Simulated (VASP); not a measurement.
# W (Im-3m) in VASP: settings compared, part 2 of 3

VASP 6.6.1. The steps go on from the part before.

### 3 Single point, PBE (volume scaled by 1.02)

INCAR reads:

```
SYSTEM = W
  ALGO = Normal
  EDIFF = 1E-6
  ENCUT = 520
  GGA = PE
  ISIF = 2
  ISMEAR = -1
  LASPH = .True.
  LCHARG = .True.
  LELF = .True.
  LREAL = .False.
  LVHAR = .True.
  LWAVE = .False.
  NBANDS = 13
  NELM = 100
  PREC = Accurate
  SIGMA = 0.08
```

KPOINTS reads:

```
k-points
0
Gamma
  14 14 14
  0 0 0
```

POSCAR reads:

```
W
1.0
   -1.6028164030      1.6028164030      1.6028164030
    1.6028164030     -1.6028164030      1.6028164030
    1.6028164030      1.6028164030     -1.6028164030
W
1
Direct
    0.0000000000      0.0000000000      0.0000000000
```

Potentials or basis: VASP PAW PBE potentials, release 64 (W_sv).

Run with:

```
cat potpaw_PBE.64/W_sv/POTCAR > POTCAR
mpirun -np 1 vasp_std > vasp.out
```

OUTCAR:

```text
SYSTEM = W
   EDIFF = 1E-6
   ENCUT = 520
   GGA = PE
   ISIF = 2
   ISMEAR = -1
   LASPH = .True.
   LREAL = .False.
   NELM = 100
   PREC = Accurate

 ion  position               nearest neighbor table
   1  0.000  0.000  0.000-

  LATTYP: Found a body centered cubic cell.
 ALAT       =     3.2056328060

  Lattice vectors:

 A1 = (  -1.6028164030,   1.6028164030,   1.6028164030)
 A2 = (   1.6028164030,  -1.6028164030,   1.6028164030)
 A3 = (   1.6028164030,   1.6028164030,  -1.6028164030)

Analysis of symmetry for initial positions (statically):
=====================================================================
 Subroutine PRICEL returns:
 Original cell was already a primitive cell.

 Routine SETGRP: Setting up the symmetry group for a
 body centered cubic supercell.

 Subroutine GETGRP returns: Found 48 space group operations
 (whereof 48 operations were pure point group operations)
 out of a pool of 48 trial point group operations.

The static configuration has the point symmetry O_h .

Analysis of symmetry for dynamics (positions and initial velocities):
=====================================================================
 Subroutine PRICEL returns:
 Original cell was already a primitive cell.

 Routine SETGRP: Setting up the symmetry group for a
 body centered cubic supercell.

 Subroutine GETGRP returns: Found 48 space group operations
 (whereof 48 operations were pure point group operations)
 out of a pool of 48 trial point group operations.

The dynamic configuration has the point symmetry O_h .

 Subroutine INISYM returns: Found 48 space group operations
 (whereof 48 operations are pure point group operations),
 and found     1 'primitive' translations

----------------------------------------------------------------------------------------

                                     Primitive cell

  volume of cell :      16.4707

  direct lattice vectors                    reciprocal lattice vectors
    -1.602816403  1.602816403  1.602816403     0.000000000  0.311950888  0.311950888
     1.602816403 -1.602816403  1.602816403     0.311950888  0.000000000  0.311950888
     1.602816403  1.602816403 -1.602816403     0.311950888  0.311950888  0.000000000

  length of vectors
     2.776159445  2.776159445  2.776159445     0.441165176  0.441165176  0.441165176

  position of ions in fractional coordinates (direct lattice)
     0.000000000  0.000000000  0.000000000

  ion indices of the primitive-cell ions
   primitive index   ion index
                 1           1

----------------------------------------------------------------------------------------

 KPOINTS: k-points

Automatic generation of k-mesh.
 Grid dimensions read from file:
 generate k-points for:   14   14   14

 Generating k-lattice:

  Cartesian coordinates                     Fractional coordinates (reciprocal lattice)
     0.000000000  0.022282206  0.022282206     0.071428571  0.000000000  0.000000000
     0.022282206  0.000000000  0.022282206     0.000000000  0.071428571  0.000000000
     0.022282206  0.022282206  0.000000000     0.000000000  0.000000000  0.071428571

  Length of vectors
     0.031511798  0.031511798  0.031511798

  Shift w.r.t. Gamma in fractional coordinates (k-lattice)
     0.000000000  0.000000000  0.000000000

 Subroutine IBZKPT returns following result:
 ===========================================

 Found    104 irreducible k-points:

 Following reciprocal coordinates:
            Coordinates               Weight
  0.000000  0.000000  0.000000      1.000000
  0.071429  0.000000  0.000000     12.000000
  0.142857  0.000000  0.000000     12.000000
  0.214286  0.000000  0.000000     12.000000
  0.285714  0.000000  0.000000     12.000000
  0.357143  0.000000  0.000000     12.000000
[... 16 lines left out ...]
  0.285714  0.285714  0.000000     24.000000
  0.357143  0.285714  0.000000     24.000000
 [... further k-points ...]
   k-points           NKPTS =    104   k-points in BZ     NKDIM =    104   number of bands    NBANDS=     13
   number of dos      NEDOS =    301   number of ions     NIONS =      1
   total plane-waves  NPLWV =  13824
   dimension x,y,z NGX =    24 NGY =   24 NGZ =   24
   dimension x,y,z NGXF=    48 NGYF=   48 NGZF=   48
   ions per type =               1
   NGX,Y,Z   is equivalent  to a cutoff of  14.37, 14.37, 14.37 a.u.
   NGXF,Y,Z  is equivalent  to a cutoff of  28.74, 28.74, 28.74 a.u.
 SYSTEM =  W
   PREC   = accura    normal or accurate (medium, high low for compatibility)
   ISTART =      0    job   : 0-new  1-cont  2-samecut
   ICHARG =      2    charge: 1-file 2-atom 10-const
   ISPIN  =      1    spin polarized calculation?
   LNONCOLLINEAR =      F non collinear calculations
   LSORBIT =      F    spin-orbit coupling
   LASPH  =      T    aspherical Exc in radial PAW
   ENCUT  =  520.0 eV  38.22 Ry    6.18 a.u.   5.16  5.16  5.16*2*pi/ulx,y,z
   NELM   =    100;   NELMIN=  2; NELMDL= -5     # of ELM steps
   EDIFF  = 0.1E-05   stopping-criterion for ELM
   LREAL  =      F    real-space projection
   EDIFFG = 0.1E-04   stopping-criterion for IOM
   NSW    =      0    number of steps for IOM
   IBRION =     -1    ionic relax: 0-MD 1-quasi-New 2-CG
   NFREE  =      0    steps in history (QN), initial steepest desc. (CG)
   ISIF   =      2    stress and relaxation
   ISYM   =      2    0-nonsym 1-usesym 2-fastsym
   POTIM  = 0.5000    time-step for ionic-motion
   TEBEG  =    0.0;   TEEND  =   0.0 temperature during run
   PSTRESS=    0.0 pullay stress
   NELECT =      14.0000    total number of electrons
   NUPDOWN=      -1.0000    fix difference up-down
   EMIN   =  10.00;   EMAX   =-10.00  energy-range for DOS
   EFERMI =   0.00;   METHOD = LEGACY
   ISMEAR =    -1;   SIGMA  =   0.08  broadening in eV -4-tet -1-fermi 0-gaus
   EFERMI_NEDOS =   21; number of points for ismear=-14 and -15
   IALGO  =     38    algorithm
   IMIX   =      4    mixing-type and parameters
     AMIX     =   0.40;   BMIX     =  1.00
     AMIX_MAG =   1.60;   BMIX_MAG =  1.00
  volume/ion in A,a.u.               =      16.47       111.15
  Fermi-wavevector in a.u.,A,eV,Ry     =   1.550769  2.930528 32.720433  2.404884
  Thomas-Fermi vector in A             =   2.655385
   LORBIT       =      0    0 simple, 1 ext, 2 COOP (PROOUT), +10 PAW based schemes
   GGA     = PE    functional components
[... 5 lines left out ...]
 non-spin polarized calculation
  energy-cutoff  :      520.00
  volume of cell :       16.47
 maximum number of plane-waves:       466
 NGX is ok and might be reduce to    24
   NGX = 11   NGY = 11   NGZ = 11

 number of electron      14.0000001 magnetization

 Free energy of the ion-electron system (eV)
  ---------------------------------------------------
  ext. energy  EPLUGINS =         0.00000000
  ---------------------------------------------------
  free energy    TOTEN  =       -12.94935315 eV

  energy without entropy =      -12.93706566  energy(sigma->0) =      -12.94320941

 E-fermi :  10.9534     XC(G=0): -13.4265

 val. band max:       10.9115780884   @ k =   0.5000   0.5000   0.2143
 cond. band min:      10.9790049538   @ k =  -0.4286   0.5000   0.2857
 fundamental gap:      0.0674268654
 Fermi energy:        10.9534244850

 k-point     1 :       0.0000    0.0000    0.0000
  band No.  band energies     occupation
      1     -63.3488      2.00000
      2     -26.9629      2.00000
      3     -26.9629      2.00000
      4     -26.9629      2.00000
      5       1.4737      2.00000
      6       9.7249      2.00000
      7       9.7249      2.00000
      8       9.7249      2.00000
      9      13.0633      0.00000
     10      13.0633      0.00000
     11      25.3263      0.00000
     12      25.3263      0.00000
     13      25.3263      0.00000

 k-point     2 :       0.0714    0.0000    0.0000
  band No.  band energies     occupation
      1     -63.3433      2.00000
      2     -27.0231      2.00000
      3     -26.9819      2.00000
      4     -26.9631      2.00000
      5       1.7089      2.00000
      6       9.5841      2.00000
      7       9.6911      2.00000
      8       9.9512      1.99999
      9      12.8471      0.00000
     10      13.0657      0.00000
     11      25.5206      0.00000
[... 339 lines left out ...]
 k-point    24 :       0.3571    0.2857    0.0000
  band No.  band energies     occupation
      1     -63.2225      2.00000
      2     -27.8334      2.00000
      3     -27.6606      2.00000
      4     -27.1050      2.00000
      5       6.6320      2.00000
      6       8.0032      2.00000
      7       8.6583      2.00000
      8      13.2630      0.00000
      9      13.8225      0.00000
     10      18.8239      0.00000
     11      20.6420      0.00000
     12      22.6548      0.00000
     13      27.5700      0.00000

 [... further k-points ...]
[... 5 lines left out ...]
  --------------------------------------------------------------------------------------
  -------------------------------------------------------------------------------------
  Total       -0.5474260     -0.5474260     -0.5474260     -0.0000000     -0.0000000      0.0000000
  in kB      -53.2506247    -53.2506247    -53.2506247     -0.0000000     -0.0000000      0.0000000
  external PRESSURE =     -53.2506247 kB  Pullay stress =       0.0000000 kB

 VOLUME and BASIS-vectors are now :
 -----------------------------------------------------------------------------
  energy-cutoff  :      520.00
  volume of cell :       16.47
      direct lattice vectors                 reciprocal lattice vectors
    -1.602816403  1.602816403  1.602816403     0.000000000  0.311950888  0.311950888
     1.602816403 -1.602816403  1.602816403     0.311950888  0.000000000  0.311950888
     1.602816403  1.602816403 -1.602816403     0.311950888  0.311950888  0.000000000

 POSITION                                       TOTAL-FORCE (eV/Angst)
 -----------------------------------------------------------------------------------
      0.00000      0.00000      0.00000         0.000000      0.000000      0.000000
 -----------------------------------------------------------------------------------
    total drift:                                0.000000      0.000000     -0.000000

  FREE ENERGIE OF THE ION-ELECTRON SYSTEM (eV)
  ---------------------------------------------------
  free  energy   TOTEN  =       -12.9493531534 eV

  energy  without entropy=      -12.9370656572  energy(sigma->0) =      -12.94320941
```

stdout:

```text
POSCAR found type information on POSCAR W
 POSCAR found :  1 types and       1 ions
 scaLAPACK will be used
 LDA part: xc-table for (Slater+PW92), standard interpolation
 POSCAR, INCAR and KPOINTS ok, starting setup
 FFT: planning ... GRIDC
 FFT: planning ... GRID_SOFT
 FFT: planning ... GRID
 WAVECAR not read
 entering main loop
```

Run time: 10 s. Hardware: 1 thread of Intel Xeon Platinum 8488C (Sapphire Rapids), shared host; peak memory 0.15 GiB.

What came out:

| Quantity | Value |
| --- | --- |
| Free energy | -12.9494 eV |
| Pressure | -5.3 GPa |
| Band gap on the k mesh | zero (band 7 reaches 15.78 eV, above the bottom of band 8 at 9.72 eV) |

Caveat: spin-orbit coupling is left out, which moves the levels of the heavy elements.

[end of part 2 of 3]
